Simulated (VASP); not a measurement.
# As2O in VASP: further runs

As2O is run at these levels: PBE; tasks: single point, relaxation of cell and atoms.

Everything below comes from runs of VASP 6.6.1. Logs are shortened: lines on timing, memory, paths and dates and some standing lists are left out, and cuts for length are marked.

## Step 1: The cell of the first run

The typed cell holds 3 atoms: a = 4.668 Å, b = 4.668 Å, c = 4.668 Å, α = 130.45°, β = 130.44°, γ = 72.70°.

## Step 2: Single point, PBE

Contents of INCAR:

```
ALGO = Normal ; EDIFF = 1E-6
ENCUT = 520 ; GGA = PE
ISIF = 2 ; ISMEAR = 0
LASPH = True ; LCHARG = False
LREAL = False ; LWAVE = False
NBANDS = 15 ; NELM = 80
PREC = Accurate ; SIGMA = 0.1
```

Contents of KPOINTS:

```
k-points
0
Gamma
  16 16 16
```

Contents of POSCAR:

```
As2O
1.0
   -1.9562426005      1.9566270285      3.7599127422
    1.9562426005     -1.9566270285      3.7599127422
    1.9562426005      1.9566270285     -3.7599127422
As O
2 1
Direct
    0.2392299264      0.2392299264      0.0000000000
    0.7607700736      0.7607700736      0.0000000000
    0.0000000000      0.0000000000      0.0000000000
```

Potentials or basis: VASP PAW PBE potentials, release 64 (As, O).

Command:

```
cat potpaw_PBE.64/As/POTCAR potpaw_PBE.64/O/POTCAR > POTCAR
mpirun -np 1 vasp_std > vasp.out
```

OUTCAR:

```text
EDIFF = 1E-6
   ENCUT = 520
   GGA = PE
   ISIF = 2
   ISMEAR = 0
   LASPH = True
   LREAL = False
   NELM = 80
   PREC = Accurate

 ion  position               nearest neighbor table
   1  0.239  0.239  0.000-   3 1.80   2 2.77   2 2.77   2 2.77   2 2.77
   2  0.761  0.761  0.000-   3 1.80   1 2.77   1 2.77   1 2.77   1 2.77
   3  0.000  0.000  0.000-   1 1.80   2 1.80

  LATTYP: Found a body centered orthorhombic cell.
 ALAT       =     3.9124852010
 B/A-ratio  =     1.0001965135
 C/A-ratio  =     1.9220073938

  Lattice vectors:

 A1 = (  -1.9562426005,   1.9566270285,   3.7599127422)
 A2 = (   1.9562426005,  -1.9566270285,   3.7599127422)
 A3 = (   1.9562426005,   1.9566270285,  -3.7599127422)

Analysis of symmetry for initial positions (statically):
=====================================================================
 Subroutine PRICEL returns:
 Original cell was already a primitive cell.

 Routine SETGRP: Setting up the symmetry group for a
 body centered orthorhombic supercell.

 Subroutine GETGRP returns: Found  8 space group operations
 (whereof  8 operations were pure point group operations)
 out of a pool of  8 trial point group operations.

The static configuration has the point symmetry D_2h.

Analysis of symmetry for dynamics (positions and initial velocities):
=====================================================================
 Subroutine PRICEL returns:
 Original cell was already a primitive cell.

 Routine SETGRP: Setting up the symmetry group for a
 body centered orthorhombic supercell.

 Subroutine GETGRP returns: Found  8 space group operations
 (whereof  8 operations were pure point group operations)
 out of a pool of  8 trial point group operations.

The dynamic configuration has the point symmetry D_2h.

 Subroutine INISYM returns: Found  8 space group operations
 (whereof  8 operations are pure point group operations),
 and found     1 'primitive' translations

----------------------------------------------------------------------------------------

                                     Primitive cell

  volume of cell :      57.5663

  direct lattice vectors                    reciprocal lattice vectors
    -1.956242600  1.956627029  3.759912742     0.000000000  0.255541804  0.132981809
     1.956242600 -1.956627029  3.759912742     0.255592021  0.000000000  0.132981809
     1.956242600  1.956627029 -3.759912742     0.255592021  0.255541804  0.000000000

  length of vectors
     4.668213606  4.668213606  4.668213606     0.288072517  0.288117065  0.361426195

  position of ions in fractional coordinates (direct lattice)
     0.239229926  0.239229926  0.000000000
     0.760770074  0.760770074  0.000000000
     0.000000000  0.000000000  0.000000000

  ion indices of the primitive-cell ions
   primitive index   ion index
                 1           1
                 2           2
                 3           3

----------------------------------------------------------------------------------------

 KPOINTS: k-points

Automatic generation of k-mesh.
 Grid dimensions read from file:
 generate k-points for:   16   16   16

 Generating k-lattice:

  Cartesian coordinates                     Fractional coordinates (reciprocal lattice)
     0.000000000  0.015971363  0.008311363     0.062500000  0.000000000 -0.000000000
     0.015974501  0.000000000  0.008311363     0.000000000  0.062500000 -0.000000000
     0.015974501  0.015971363  0.000000000     0.000000000  0.000000000  0.062500000

  Length of vectors
     0.018004532  0.018007317  0.022589137

  Shift w.r.t. Gamma in fractional coordinates (k-lattice)
     0.000000000  0.000000000  0.000000000

 Subroutine IBZKPT returns following result:
 ===========================================

 Found    621 irreducible k-points:

 Following reciprocal coordinates:
            Coordinates               Weight
  0.000000  0.000000  0.000000      1.000000
  0.062500  0.000000  0.000000      4.000000
  0.125000  0.000000  0.000000      4.000000
  0.187500  0.000000  0.000000      4.000000
  0.250000  0.000000  0.000000      4.000000
  0.312500  0.000000  0.000000      4.000000
[... 16 lines left out ...]
 -0.187500  0.062500  0.000000      8.000000
 -0.125000  0.062500  0.000000      8.000000
 [... further k-points ...]
   k-points           NKPTS =    621   k-points in BZ     NKDIM =    621   number of bands    NBANDS=     15
   number of dos      NEDOS =    301   number of ions     NIONS =      3
   total plane-waves  NPLWV =  46656
   dimension x,y,z NGX =    36 NGY =   36 NGZ =   36
   dimension x,y,z NGXF=    72 NGYF=   72 NGZF=   72
   ions per type =               2   1
   NGX,Y,Z   is equivalent  to a cutoff of  12.82, 12.82, 12.82 a.u.
   NGXF,Y,Z  is equivalent  to a cutoff of  25.64, 25.64, 25.64 a.u.
 SYSTEM =  unknown system
   PREC   = accura    normal or accurate (medium, high low for compatibility)
   ISTART =      0    job   : 0-new  1-cont  2-samecut
   ICHARG =      2    charge: 1-file 2-atom 10-const
   ISPIN  =      1    spin polarized calculation?
   LNONCOLLINEAR =      F non collinear calculations
   LSORBIT =      F    spin-orbit coupling
   LASPH  =      T    aspherical Exc in radial PAW
   ENCUT  =  520.0 eV  38.22 Ry    6.18 a.u.   8.68  8.68  8.68*2*pi/ulx,y,z
   NELM   =     80;   NELMIN=  2; NELMDL= -5     # of ELM steps
   EDIFF  = 0.1E-05   stopping-criterion for ELM
   LREAL  =      F    real-space projection
   EDIFFG = 0.1E-04   stopping-criterion for IOM
   NSW    =      0    number of steps for IOM
   IBRION =     -1    ionic relax: 0-MD 1-quasi-New 2-CG
   NFREE  =      0    steps in history (QN), initial steepest desc. (CG)
   ISIF   =      2    stress and relaxation
   ISYM   =      2    0-nonsym 1-usesym 2-fastsym
   POTIM  = 0.5000    time-step for ionic-motion
   TEBEG  =    0.0;   TEEND  =   0.0 temperature during run
   PSTRESS=    0.0 pullay stress
   NELECT =      16.0000    total number of electrons
   NUPDOWN=      -1.0000    fix difference up-down
   EMIN   =  10.00;   EMAX   =-10.00  energy-range for DOS
   EFERMI =   0.00;   METHOD = LEGACY
   ISMEAR =     0;   SIGMA  =   0.10  broadening in eV -4-tet -1-fermi 0-gaus
   EFERMI_NEDOS =   21; number of points for ismear=-14 and -15
   IALGO  =     38    algorithm
   IMIX   =      4    mixing-type and parameters
     AMIX     =   0.40;   BMIX     =  1.00
     AMIX_MAG =   1.60;   BMIX_MAG =  1.00
  volume/ion in A,a.u.               =      19.19       129.49
  Fermi-wavevector in a.u.,A,eV,Ry     =   1.068379  2.018943 15.530146  1.141434
  Thomas-Fermi vector in A             =   2.204025
   LORBIT       =      0    0 simple, 1 ext, 2 COOP (PROOUT), +10 PAW based schemes
   GGA     = PE    functional components
   LHFCALC =     F    Hartree Fock is set to
   AEXX    =    0.0000 exact exchange contribution
   IVDW    =     0    specifies the selected vdW correction
   LEPSILON=     F    determine dielectric tensor
   LRPA    =     F    only Hartree local field effects (RPA)
 non-spin polarized calculation
 Gauss-broadening in eV      SIGMA  =   0.10
  energy-cutoff  :      520.00
  volume of cell :       57.57
 maximum number of plane-waves:      1567
   NGX = 17   NGY = 17   NGZ = 17

 number of electron      15.9999999 magnetization

 Free energy of the ion-electron system (eV)
  ---------------------------------------------------
  ext. energy  EPLUGINS =         0.00000000
  ---------------------------------------------------
  free energy    TOTEN  =       -15.21944662 eV

  energy without entropy =      -15.21656664  energy(sigma->0) =      -15.21800663

 E-fermi :   3.9596     XC(G=0):  -9.3769

 val. band max:        3.9432879526   @ k =   0.3125  -0.1875   0.1250
 cond. band min:       3.9723576518   @ k =   0.5000  -0.3750   0.3750
 fundamental gap:      0.0290696992
 Fermi energy:         3.9595649156

 k-point     1 :       0.0000    0.0000    0.0000
  band No.  band energies     occupation
      1     -16.4195      2.00000
      2      -7.8356      2.00000
      3      -6.8529      2.00000
      4      -0.3690      2.00000
      5      -0.0914      2.00000
      6      -0.0911      2.00000
      7       0.9656      2.00000
      8       0.9682      2.00000
      9       6.4770      0.00000
     10       8.4717      0.00000
     11       8.8508      0.00000
     12       9.0543      0.00000
     13       9.0552      0.00000
     14      12.0152      0.00000
     15      12.9588      0.00000

 k-point     2 :       0.0625    0.0000    0.0000
  band No.  band energies     occupation
      1     -16.4126      2.00000
      2      -7.8995      2.00000
      3      -6.7841      2.00000
      4      -0.5740      2.00000
      5      -0.1251      2.00000
      6      -0.1100      2.00000
      7       1.0449      2.00000
      8       1.1676      2.00000
      9       6.5160      0.00000
     10       8.5986      0.00000
     11       8.7741      0.00000
     12       8.7897      0.00000
     13       8.8472      0.00000
     14      12.1248      0.00000
     15      12.9757      0.00000

 k-point     3 :       0.1250    0.0000    0.0000
  band No.  band energies     occupation
      1     -16.3924      2.00000
      2      -8.0475      2.00000
      3      -6.6225      2.00000
      4      -1.0290      2.00000
      5      -0.2028      2.00000
      6      -0.0975      2.00000
      7       1.2493      2.00000
      8       1.5577      2.00000
      9       6.6059      0.00000
     10       8.1757      0.00000
     11       8.3588      0.00000
     12       8.5610      0.00000
     13       8.9770      0.00000
     14      12.1644      0.00000
     15      13.0276      0.00000
[... 343 lines left out ...]
 k-point    23 :      -0.1875    0.0625    0.0000
  band No.  band energies     occupation
      1     -16.3675      2.00000
      2      -7.9636      2.00000
      3      -6.7391      2.00000
      4      -1.3810      2.00000
      5      -0.2465      2.00000
      6      -0.1239      2.00000
      7       1.0383      2.00000
      8       2.4128      2.00000
      9       6.2895      0.00000
     10       6.9886      0.00000
     11       8.4149      0.00000
     12       8.6238      0.00000
     13       9.7487      0.00000
     14      11.8842      0.00000
     15      12.9469      0.00000

 k-point    24 :      -0.1250    0.0625    0.0000
  band No.  band energies     occupation
      1     -16.3945      2.00000
      2      -7.8190      2.00000
      3      -6.8874      2.00000
      4      -0.9535      2.00000
      5      -0.1595      2.00000
      6      -0.1282      2.00000
      7       0.8397      2.00000
      8       1.9330      2.00000
      9       6.4477      0.00000
     10       7.5299      0.00000
     11       8.8062      0.00000
     12       8.9012      0.00000
     13       9.1434      0.00000
     14      12.0291      0.00000
     15      12.6315      0.00000

 [... further k-points ...]

------------------------ aborting loop because EDIFF is reached ----------------------------------------

  FORCE on cell =-STRESS in cart. coord.  units (eV):
  Direction    XX          YY          ZZ          XY          YZ          ZX
  --------------------------------------------------------------------------------------
  -------------------------------------------------------------------------------------
  Total        0.0154521      0.0124053      0.5207762     -0.0000000      0.0000000      0.0000000
  in kB        0.4300602      0.3452635     14.4941652     -0.0000000      0.0000000      0.0000000
  external PRESSURE =       5.0898296 kB  Pullay stress =       0.0000000 kB

 VOLUME and BASIS-vectors are now :
 -----------------------------------------------------------------------------
  energy-cutoff  :      520.00
  volume of cell :       57.57
      direct lattice vectors                 reciprocal lattice vectors
    -1.956242600  1.956627029  3.759912742     0.000000000  0.255541804  0.132981809
     1.956242600 -1.956627029  3.759912742     0.255592021  0.000000000  0.132981809
     1.956242600  1.956627029 -3.759912742     0.255592021  0.255541804  0.000000000

 POSITION                                       TOTAL-FORCE (eV/Angst)
 -----------------------------------------------------------------------------------
      0.00000      0.00000      1.79897         0.000000      0.000000      0.153186
      0.00000      0.00000      5.72086        -0.000000     -0.000000     -0.153186
      0.00000      0.00000      0.00000         0.000000     -0.000000     -0.000000
 -----------------------------------------------------------------------------------
    total drift:                               -0.000000     -0.000000     -0.000000

  FREE ENERGIE OF THE ION-ELECTRON SYSTEM (eV)
  ---------------------------------------------------
  free  energy   TOTEN  =       -15.2194466195 eV

  energy  without entropy=      -15.2165666402  energy(sigma->0) =      -15.21800663
```

Wall time 5.6 min (1 thread of Intel Xeon Platinum 8488C (Sapphire Rapids), shared host); peak memory 0.59 GiB.

What came out:

* Free energy: -15.2194 eV
* Pressure: 0.5 GPa
* Largest force: 0.153 eV/Å
* Band gap on the k mesh: zero (bands 8 and 9 overlap by 1.05 eV)

Forces on the atoms (eV/Å):
```
As   0.000  0.000  0.153
As   0.000  0.000 -0.153
O    0.000  0.000  0.000
```

Levels at points of the mesh, in eV from the Fermi level:
| k point | band 6 | band 7 | band 8 | band 9 | band 10 | band 11 |
| --- | --- | --- | --- | --- | --- | --- |
| (0.00, 0.00, 0.00) | -4.05 | -2.99 | -2.99 | 2.52 | 4.51 | 4.89 |
| (0.50, 0.00, 0.00) | -3.69 | -0.72 | 0.02 | 0.45 | 0.70 | 2.33 |
| (0.00, 0.50, 0.00) | -3.69 | -0.73 | 0.01 | 0.45 | 0.70 | 2.33 |
| (0.50, 0.50, 0.00) | -5.27 | -4.44 | -1.79 | 1.35 | 5.94 | 6.15 |
| (0.50, 0.50, 0.50) | -5.34 | -0.80 | -0.79 | -0.73 | 3.52 | 4.48 |

## Step 3: Relaxation of cell and atoms, PBE

This run uses another cell than the first one, of 19.01 Å³/atom.

Contents of INCAR:

```
  PREC = Accurate
  ENCUT = 600
  EDIFF = 1E-6
  ISMEAR = 0
  SIGMA = 0.1
  LREAL = F
  LASPH = T
  NELM = 100
  ALGO = Normal
  ISIF = 3
  LWAVE = F
  LCHARG = F
  GGA = PE
  IBRION = 2
  NSW = 100
  EDIFFG = -0.01
```

Contents of KPOINTS:

```
regular mesh
0
Gamma
  16 16 16
```

Contents of POSCAR:

```
As2O
1.0
   -1.9413049097      1.9757391194      3.7175427613
    1.9413049097     -1.9757391194      3.7175427613
    1.9413049097      1.9757391194     -3.7175427613
As O
2 1
Direct
    0.2418066475      0.2418066475      0.0000000000
    0.7581933525      0.7581933525      0.0000000000
    0.0000000000      0.0000000000      0.0000000000
```

Potentials or basis: VASP PAW PBE potentials, release 64 (As, O).

Command:

```
cat potpaw_PBE.64/As/POTCAR potpaw_PBE.64/O/POTCAR > POTCAR
mpirun -np 1 vasp_std > vasp.out
```

OUTCAR:

```text
PREC = Accurate
   ENCUT = 600
   EDIFF = 1E-6
   ISMEAR = 0
   LREAL = F
   LASPH = T
   NELM = 100
   ISIF = 3
   GGA = PE
   IBRION = 2
   NSW = 100
   EDIFFG = -0.01

 ion  position               nearest neighbor table
   1  0.242  0.242  0.000-   3 1.80   2 2.77   2 2.77   2 2.77   2 2.77
   2  0.758  0.758  0.000-   3 1.80   1 2.77   1 2.77   1 2.77   1 2.77
   3  0.000  0.000  0.000-   1 1.80   2 1.80

  LATTYP: Found a body centered orthorhombic cell.
 ALAT       =     3.8826098194
 B/A-ratio  =     1.0177376617
 C/A-ratio  =     1.9149710809

  Lattice vectors:

 A1 = (  -1.9413049097,   1.9757391194,   3.7175427613)
 A2 = (   1.9413049097,  -1.9757391194,   3.7175427613)
 A3 = (   1.9413049097,   1.9757391194,  -3.7175427613)

[... 455 lines left out ...]
  band No.  band energies     occupation
      1     -16.3415      2.00000
      2      -7.8659      2.00000
      3      -6.7730      2.00000
      4      -0.3866      2.00000
      5      -0.0252      2.00000
      6      -0.0241      2.00000
      7       0.9508      2.00000
      8       0.9588      2.00000
      9       6.4306      0.00000
     10       8.4610      0.00000
     11       8.8308      0.00000
     12       9.0527      0.00000
[... 331 lines left out ...]
 k-point    24 :      -0.1250    0.0625    0.0000
  band No.  band energies     occupation
      1     -16.3158      2.00000
      2      -7.8379      2.00000
      3      -6.8234      2.00000
      4      -0.9614      2.00000
      5      -0.0972      2.00000
      6      -0.0650      2.00000
      7       0.8276      2.00000
      8       1.9213      2.00000
      9       6.4020      0.00000
     10       7.5241      0.00000
     11       8.7868      0.00000
     12       8.8965      0.00000

 [... further k-points ...]

------------------------ aborting loop because EDIFF is reached ----------------------------------------

  FORCE on cell =-STRESS in cart. coord.  units (eV):
  Direction    XX          YY          ZZ          XY          YZ          ZX
  --------------------------------------------------------------------------------------
  -------------------------------------------------------------------------------------
  Total        0.0000861      0.0085573      0.0192762     -0.0000000      0.0000000      0.0000000
  in kB        0.0023979      0.2384168      0.5370561     -0.0000000      0.0000000      0.0000000
  external PRESSURE =       0.2592902 kB  Pullay stress =       0.0000000 kB
[... 18 lines left out ...]
  FREE ENERGIE OF THE ION-ELECTRON SYSTEM (eV)
  ---------------------------------------------------
  free  energy   TOTEN  =       -15.2229276581 eV

  energy  without entropy=      -15.2199952563  energy(sigma->0) =      -15.22146146

 reached required accuracy - stopping structural energy minimisation
```

OSZICAR:

```text
N       E                     dE             d eps       ncg     rms          rms(c)
DAV:   1     0.690336042769E+02    0.69034E+02   -0.72538E+03 14904   0.128E+03
[... 64 lines left out ...]
       N       E                     dE             d eps       ncg     rms          rms(c)
DAV:   1    -0.152235965060E+02   -0.75644E-03   -0.17905E-02 16916   0.128E+00    0.175E-01
DAV:   2    -0.152230213959E+02    0.57511E-03   -0.19083E-03 16084   0.491E-01    0.442E-02
DAV:   3    -0.152229539212E+02    0.67475E-04   -0.15007E-04 17268   0.147E-01    0.256E-02
DAV:   4    -0.152229287334E+02    0.25188E-04   -0.98046E-05 17092   0.746E-02    0.976E-03
DAV:   5    -0.152229274171E+02    0.13163E-05   -0.50669E-06 17092   0.250E-02    0.481E-03
DAV:   6    -0.152229276581E+02   -0.24103E-06   -0.14579E-06  8056   0.109E-02
   8 F= -.15222928E+02 E0= -.15221461E+02  d E =-.525419E-03
```

Wall time 73 min (1 thread of Intel Xeon 8259CL, shared host); peak memory 0.69 GiB.

What came out:

| Quantity | Value |
| --- | --- |
| Free energy | -15.2229 eV |
| Relaxed volume | 19.17 Å³/atom |
| Relaxed cell | a = 4.670 Å, b = 4.670 Å, c = 4.670 Å, α = 130.50°, β = 130.53°, γ = 72.58° |
| Space group after relaxing (to 0.1 Å) | I4/mmm (No. 139) |
| Energy gained by relaxing | 1.6 meV/atom |
| Ionic steps | 8 |
| Pressure after relaxing | 0.0 GPa |
| Band gap on the k mesh | zero (bands 8 and 9 overlap by 1.05 eV) |

The path:
```
step  energy change (eV)  largest force (eV/Å)  pressure (GPa)  volume (Å³)
   1              0.0000                0.0718            0.54        57.03
   2              0.0019                0.3577           -1.16        57.56
   3             -0.0019                0.1125           -0.19        57.25
   4             -0.0034                0.0799           -0.02        57.19
   5             -0.0043                0.0331            0.20        57.10
   6             -0.0043                0.0246            0.24        57.09
   7             -0.0048                0.0088            0.10        57.34
   8             -0.0049                0.0010            0.03        57.51
```

Final structure:
```
As O
1.0
    -1.95495    1.95375    3.76397
     1.95495   -1.95375    3.76397
     1.95495    1.95375   -3.76397
As O
2 1
Direct
  0.23991 0.23991 0.00000
  0.76009 0.76009 0.00000
  0.00000 0.00000 0.00000
```

The gap in the log of VASP goes by the Fermi energy; the results here count the filled bands.